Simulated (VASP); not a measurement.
Here is a VASP 6.6.1 calculation.

Contents of INCAR:

```
PREC = Accurate ; ENCUT = 500
EDIFF = 1E-6 ; ISMEAR = 0
SIGMA = 0.15 ; LREAL = False
LASPH = True ; NELM = 120
ALGO = Normal ; ISIF = 2
LWAVE = False ; LCHARG = False
GGA = PS ; NBANDS = 34
GGA_COMPAT = False
```

Contents of KPOINTS:

```
Automatic mesh
0
Gamma
  10 10 4
```

POSCAR

```
InSe2
1.0
    3.8326248902      0.0000000000      0.0000000000
    0.0000000000      3.8326248902      0.0000000000
    0.0000000000      0.0000000000      9.3391386540
In Se
2 4
Direct
    0.0690665729      0.5000000000      0.7051305665
    0.5690665729      0.0000000000      0.2948694335
    0.0561329767      0.5000000000      0.3669976376
    0.5561329767      0.0000000000      0.6330023624
   -0.1565506715      0.0000000000      0.0038547452
    0.3434493285      0.5000000000     -0.0038547452
```

Potentials or basis: VASP PAW PBE potentials, release 64 (In_d, Se).

Command:

```bash
$ cat potpaw_PBE.64/In_d/POTCAR potpaw_PBE.64/Se/POTCAR > POTCAR
$ mpirun -np 1 vasp_std > vasp.out
```

(1) What does it give for the band gap on the k mesh?

(2) Estimate the pressure.

Results:

(1) zero (bands 25 and 26 overlap by 1.98 eV).

(2) 0.9 GPa.

Caveat: the cell differs from its parent crystal (atoms displaced along several vibrational modes); the PAW data sets were made with another functional, which shifts forces and pressure a little; spin-orbit coupling is left out, which moves the levels of the heavy elements.

Timing: the PBEsol single point behind this (6 atoms in its input) took 7.9 min (wall time) on one MPI rank of virtual AMD Turin. The host was shared with other jobs, which can slow a run.
